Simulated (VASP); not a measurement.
Set up this calculation in VASP 6.6.1, as the native input.

- Task: relaxation of cell and atoms
- Functional: PBE
- Potentials or basis: VASP PAW PBE potentials, release 64 (Ga_d)
- Cutoff: 500 eV
- k mesh: 10 × 10 × 10
- Occupations: gaussian, width 0.1 eV
- Spin: no spin polarisation
- Dipole correction: no
- Further INCAR settings: ALGO = Normal; EDIFF = 1e-07; IBRION = 2; EDIFFG = -0.005; NSW = 100; ISIF = 3

The structure of Ga lies in POSCAR:

```
Ga
1.0
    3.8169566100     -2.3266295500      0.0000000000
    3.8169566100      2.3266295500      0.0000000000
    0.0000000000      0.0000000000      4.4882540000
Ga
4
Direct
    0.9903146100      0.3344495100      0.2500000000
    0.3344495100      0.9903146100      0.7500000000
    0.0096853900      0.6655504900      0.7500000000
    0.6655504900      0.0096853900      0.2500000000
```

One way to write it, as run:

INCAR

```
SYSTEM = Ga
PREC     = Accurate       ! precision mode
ENCUT    = 500            ! plane-wave cutoff, eV
EDIFF    = 1E-7           ! SCF threshold, eV
ISMEAR   = 0              ! smearing method
SIGMA    = 0.1            ! smearing width, eV
LREAL    = .FALSE.        ! projectors in reciprocal space
LASPH    = .TRUE.         ! aspherical terms in the spheres
NELM     = 120            ! most SCF steps
ALGO     = Normal         ! electronic algorithm
ISIF     = 3              ! what is computed and relaxed
LWAVE    = .FALSE.        ! write WAVECAR
LCHARG   = .FALSE.        ! write CHGCAR
GGA      = PE             ! functional
IBRION   = 2              ! ionic algorithm
NSW      = 100            ! ionic steps
EDIFFG   = -0.005         ! ionic threshold
GGA_COMPAT= .FALSE.      
NELMIN   = 4
```

KPOINTS

```
regular mesh
0
G
  10 10 10
  0 0 0
```

Potentials or basis: VASP PAW PBE potentials, release 64 (Ga_d).

Launch:

```bash
$ cat potpaw_PBE.64/Ga_d/POTCAR > POTCAR
$ mpirun -np 1 vasp_std > vasp.out
```

Results of the run:

```json
{
 "Relaxed volume": "21.25 Å³/atom",
 "Relaxed cell": "a = 4.546 Å, b = 4.546 Å, c = 4.657 Å, α = 90.00°, β = 90.00°, γ = 62.07°",
 "Space group after relaxing (to 0.1 Å)": "Cmcm (No. 63)",
 "Energy gained by relaxing": "14.8 meV/atom",
 "Ionic steps": "18",
 "Pressure after relaxing": "0.0 GPa",
 "Largest force after relaxing": "0.004 eV/Å",
 "Band gap on the k mesh": "zero (bands 26 and 27 overlap by 0.76 eV)"
}
```

Wall time 100 min on 1 thread of AMD EPYC 9755 128-Core Processor, with other jobs on the host, peak memory 0.41 GiB.
